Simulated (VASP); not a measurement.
**LiSb3: single point with PBE+D3(BJ)**

Crystal: LiSb3.

```
Li Sb
1.0
     4.68102    0.00000    0.00000
     0.00000    4.68102    0.00000
     0.00000    0.00000    4.68102
Li Sb
1 3
Direct
  0.00000 0.00000 0.00000
  0.50000 0.00000 0.50000
  0.00000 0.50000 0.50000
  0.50000 0.50000 0.00000
```

| Property | Result |
| --- | --- |
| Program | VASP 6.6.1 |
| Task | single point |
| Functional | PBE |
| Dispersion | D3(BJ) |
| Potentials or basis | VASP PAW PBE potentials, release 64 (Li_sv, Sb) |
| Cutoff | 750 eV |
| k mesh | 4 × 4 × 4 |
| Occupations | gaussian, width 0.1 eV |
| Spin | no spin polarisation |

| Item | Value |
| --- | --- |
| Pressure | -2.8 GPa |
| Band gap on the k mesh | zero (bands 9 and 10 overlap by 2.28 eV) |
| Dispersion energy per atom | -0.414 eV |

Levels at points of the mesh, in eV from the Fermi level:
```tsv
k point	band 5	band 6	band 7	band 8	band 9	band 10	band 11	band 12	band 13	band 14
(0.00, 0.00, 0.00)	-4.04	-4.04	-4.04	0.96	1.00	1.00	1.00	2.77	2.77	2.77
(0.50, 0.00, 0.00)	-2.90	-2.90	-1.37	-1.37	-1.05	-0.82	-0.55	2.68	2.68	4.17
(0.50, 0.50, 0.00)	-4.72	-2.34	-1.27	-0.85	-0.85	-0.73	-0.73	3.00	3.82	4.28
(0.50, 0.50, 0.50)	-5.95	-4.48	-4.48	-4.48	0.67	4.07	4.07	4.51	4.51	4.51
```

Wall time 25 s on 1 thread of Intel Xeon 8481C (shared host), peak memory 0.26 GiB.

Caveat: spin-orbit coupling is left out, which moves the levels of the heavy elements.
